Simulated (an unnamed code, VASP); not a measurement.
# MgSnO2 in VASP and in the unnamed code

```
Mg Sn O
1.0
     5.41544    0.95437   -0.18964
     0.94454    4.93312   -0.34290
    -0.23680   -0.44599    5.80111
Mg Sn O
2 2 4
Direct
  0.27777 0.75810 0.01412
  0.46186 0.57746 0.46615
  0.02382 0.27713 0.56699
  0.61916 0.08239 0.90633
  0.23231 0.93044 0.35447
  0.99988 0.04563 0.83737
  0.53502 0.42076 0.15026
  0.35019 0.40810 0.70432
```

Change from the starting cell: cell x1, atoms moved at random (sigma 0.15 Å) and cell strained at random (1.5 %), then relaxed without symmetry.

Alike in both runs: functional PBE; k mesh 4 × 4 × 4; occupations gaussian, width 0.2 eV; no spin polarisation.

The unnamed code relaxed the structure, and its values are those at the end. VASP's run is a single point on that final structure, the one shown.

```csv
,VASP,unnamed code
version,VASP 6.6.1,unnamed code
potentials or method,"VASP PAW PBE potentials, release 64 (Mg, Sn_d, O), cutoff 520 eV","scalar-relativistic, plane waves, PAW"
valence electrons in the cell,56,72
```

```tsv
	VASP	unnamed code	unnamed code less VASP
gap on the k mesh at the Fermi level (eV)	2.28	2.30	+0.021
least direct gap on the mesh (eV)	2.32	2.34	+0.021
pressure (GPa)	0.0	0.0	0.00
rms of the force components (eV/Å)	0.033	0.004	-0.0292
```

VASP's potentials hold 56 valence electrons a cell and the unnamed code's 72, so a difference there can come from the potentials and not from the codes.

Cost of the runs:

|  | VASP | unnamed code |
| --- | --- | --- |
| wall time | not given | 9.1 min |
| run on | 1 core | 1 thread |
| processor | Intel Xeon 6975P-C (Granite Rapids) | Intel Xeon 6975P-C (Granite Rapids) |
| launch command | `mpirun -np 1 vasp_std > vasp.out` | `dft run input.yaml --threads 1 --pin off --max-ram 2560MiB --backend cpu --events-out ev --progress --plain --runs-dir out` |

Each run was timed once on a shared host, so it is rough. The unnamed code's time covers its whole relaxation, of 36 steps. The unnamed code was a development build.
